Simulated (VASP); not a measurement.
# Ti: single point with LDA

Ti:

```
CELL_PARAMETERS angstrom
-1.58579 1.58579 1.58579
1.58579 -1.58579 1.58579
1.58579 1.58579 -1.58579
ATOMIC_POSITIONS crystal
Ti 0.00000 0.00000 0.00000
```

This isn't the form of Ti at room conditions, which is hcp.

* Program: VASP 6.6.1
* Task: single point
* Functional: LDA
* Potentials or basis: VASP PAW LDA potentials, release 64 (Ti_sv)
* Cutoff: 500 eV
* k mesh: 8 × 8 × 8
* Occupations: gaussian, width 0.1 eV
* Spin: no spin polarisation
* Dipole correction: no
* Further INCAR settings: ALGO = Normal; EDIFF = 1e-06; NBANDS = 12

```
Pressure               : -0.6 GPa
Band gap on the k mesh : zero (bands 6 and 7 overlap by 1.64 eV)
```

Levels at points of the mesh, in eV from the Fermi level:
```
           k point  band 3  band 4  band 5  band 6  band 7  band 8  band 9  band 10
(0.00, 0.00, 0.00)  -31.78  -31.78   -6.02    1.03    1.03    1.03    3.00     3.00
(0.50, 0.00, 0.00)  -32.06  -31.79   -2.65   -0.52    1.55    3.00    3.39     4.75
(0.50, 0.50, 0.50)  -32.40  -32.40   -2.39   -2.39    4.35    4.35    4.35     9.13
```

It took 5.4 s on 1 thread of Intel(R) Xeon(R) Processor (Emerald Rapids) (shared host), peak memory 0.12 GiB.
